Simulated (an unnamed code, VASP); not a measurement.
**Gd: VASP beside the unnamed code**

The input INCAR:

```
ALGO = Normal ; EDIFF = 1E-6
ENCUT = 520 ; GGA = PE
ISIF = 2 ; ISMEAR = -1
ISPIN = 2 ; LASPH = True
LCHARG = True ; LELF = True
LMAXMIX = 6 ; LORBIT = 11
LREAL = False ; LVHAR = True
LWAVE = False ; MAGMOM = 7
NBANDS = 19 ; NELM = 150
PREC = Accurate ; SIGMA = 0.08
```

KPOINTS

```
k-points
0
Gamma
  15 15 15
```

POSCAR

```
Gd
1.0
   -1.9726961853      1.9726961853      1.9726961853
    1.9726961853     -1.9726961853      1.9726961853
    1.9726961853      1.9726961853     -1.9726961853
Gd
1
Direct
    0.0000000000      0.0000000000      0.0000000000
```

Input for the unnamed code:

```yaml
crystal:
  lattice:
    - [-1.9726961853, 1.9726961853, 1.9726961853]
    - [1.9726961853, -1.9726961853, 1.9726961853]
    - [1.9726961853, 1.9726961853, -1.9726961853]
  atoms:
    - { symbol: Gd, position: [0.0, 0.0, 0.0], spin: 7.0 }
magnetization:
  spin_polarized: true
kpoints:
  mp_grid: { grid: [15, 15, 15] }
scf:
  occupations: { method: fermi_dirac, width: 0.08 }
hamiltonian:
  xc: pbe
  pseudopotentials: { kind: all_electron, lapw: { basis_error: 0.001 } }
output:
  forces: true
  stress: true
  eigenvalues: true
  populations: true
```

Change from the starting cell: volume scaled by 0.92, LAPW.

Alike in both runs: task single point; functional PBE; k mesh 15 × 15 × 15; occupations fermi-dirac, width 0.08 eV; collinear spin.

|  | VASP | unnamed code |
| --- | --- | --- |
| version | VASP 6.6.1 | unnamed code |
| potentials or method | VASP PAW PBE potentials, release 64 (Gd), cutoff 520 eV | all-electron LAPW, scalar-relativistic |

The unnamed code gave:

```
pressure (GPa)                                                : 3.0
net moment per atom (μB)                                      : 7.59
size of the moment on the site where the two differ most (μB) : 7.43
```

Q: What did VASP give for the same quantities?

A: Pressure (GPa): 3.1; net moment per atom (μB): 7.60; size of the moment on the site where the two differ most (μB): 7.00.

Site moments also hang on the region over which each program counts them. The unnamed code ran all-electron here, and VASP with PAW potentials.

Spin-orbit coupling is off throughout.

Cost of the runs:

- unnamed code: 37 s of wall time on 1 thread of an Arm Neoverse V1, started by `dft run input.yaml --threads 1 --pin off --max-ram 3072MiB --backend cpu --events-out ev --progress --plain --runs-dir out`.

Each run was timed once on a host shared with other jobs, which can slow it. A run may also have computed things that aren't shown. The unnamed code was a development build.
